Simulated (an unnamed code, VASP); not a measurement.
**CaH2Pt: VASP beside the unnamed code**

```
CELL_PARAMETERS angstrom
4.26805 0.00000 0.00000
-2.13403 3.69624 0.00000
0.00000 0.00000 5.41669
ATOMIC_POSITIONS crystal
Ca 0.00000 0.00000 0.00000
H 0.33333 0.66667 0.00000
H 0.66667 0.33333 0.00000
Pt 0.00000 0.00000 0.50000
```

Alike in both runs: task relaxation of cell and atoms; functional PBE; k mesh 6 × 6 × 4; occupations gaussian, width 0.1 eV; no spin polarisation.

```csv
,VASP,unnamed code
version,VASP 6.6.1,unnamed code
potentials or method,"VASP PAW PBE potentials, release 64 (Ca_sv, H, Pt), cutoff 600 eV","scalar-relativistic, plane waves, PAW"
valence electrons in the cell,22,30
```

```tsv
	VASP	unnamed code	unnamed code less VASP
gap on the k mesh at the Fermi level, each at its own relaxed structure (eV)	none	none	-
relaxed volume (Å³/atom)	16.56	16.37	-0.190
relaxed length of the cell vector where the two differ most in proportion (Å)	5.975	5.936	-0.0386
```

A gap of «none» marks a metal or a gap that the smearing closes. VASP's potentials hold 22 valence electrons a cell and the unnamed code's 30, so a difference there can come from the potentials and not from the codes.

Spin-orbit coupling is off throughout. Noted on VASP's run: the volume moved by over 15 %.

How long it took:

- unnamed code: 20 s of wall time on 1 thread of an Arm Neoverse V1, started by `dft run input.yaml --threads 1 --pin off --max-ram 2048MiB --backend cpu --events-out ev --progress --plain --runs-dir out`.

Each run was timed once on a host shared with other jobs, which can slow it. The unnamed code's time covers its whole relaxation, of 8 steps. The unnamed code was a development build.
